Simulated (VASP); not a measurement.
# Sn3H2: single point with PBE

Crystal: Sn3H2.

```
Sn H
1.0
     3.19161    1.84268    5.26779
    -3.19161    1.84268    5.26779
     0.00000   -3.68536    5.26779
Sn H
6 4
Direct
  0.07687 0.42313 0.75000
  0.75000 0.07687 0.42313
  0.42313 0.75000 0.07687
  0.92313 0.57687 0.25000
  0.25000 0.92313 0.57687
  0.57687 0.25000 0.92313
  0.92097 0.92097 0.92097
  0.57903 0.57903 0.57903
  0.07903 0.07903 0.07903
  0.42097 0.42097 0.42097
```

```yaml
Program: VASP 6.6.1
Task: single point
Functional: PBE
Potentials_or_basis: VASP PAW PBE potentials, release 64 (Sn_d, H)
Cutoff: 520 eV
k_mesh: 6 × 6 × 6
Occupations: gaussian, width 0.1 eV
Spin: no spin polarisation
Dipole_correction: no
Further_INCAR_settings: ALGO = Normal; EDIFF = 1e-07; NBANDS = 55
```

```
Pressure               : -0.1 GPa
Largest force          : 0.005 eV/Å
Band gap on the k mesh : zero (bands 44 and 45 overlap by 2.94 eV)
```

Forces in eV/Å, atoms in the order of the input:
```
Sn  -0.005  0.000  0.000
Sn   0.003 -0.004  0.000
Sn   0.003  0.004  0.000
Sn   0.005  0.000  0.000
Sn  -0.003  0.004  0.000
Sn  -0.003 -0.004  0.000
H    0.000  0.000 -0.001
H    0.000  0.000  0.001
H    0.000  0.000  0.001
H    0.000  0.000 -0.001
```

Levels at points of the mesh, in eV from the Fermi level:
```tsv
k point	band 42	band 43	band 44	band 45	band 46	band 47
(0.00, 0.00, 0.00)	-2.64	-2.64	-2.59	-2.59	3.32	3.42
(0.50, 0.00, 0.00)	-2.06	-1.00	-1.00	1.37	1.37	1.98
(0.50, 0.50, 0.00)	-1.13	-0.77	-0.25	0.38	0.52	0.71
(0.50, 0.50, 0.50)	-1.46	-1.46	-1.46	1.60	1.60	2.14
```

It took 7.9 min on 1 thread of Intel(R) Xeon(R) Platinum 8259CL CPU @ 2.50GHz (Skylake/Cascade Lake) (shared host), peak memory 0.46 GiB.

Caveat: spin-orbit coupling is left out, which moves the levels of the heavy elements.
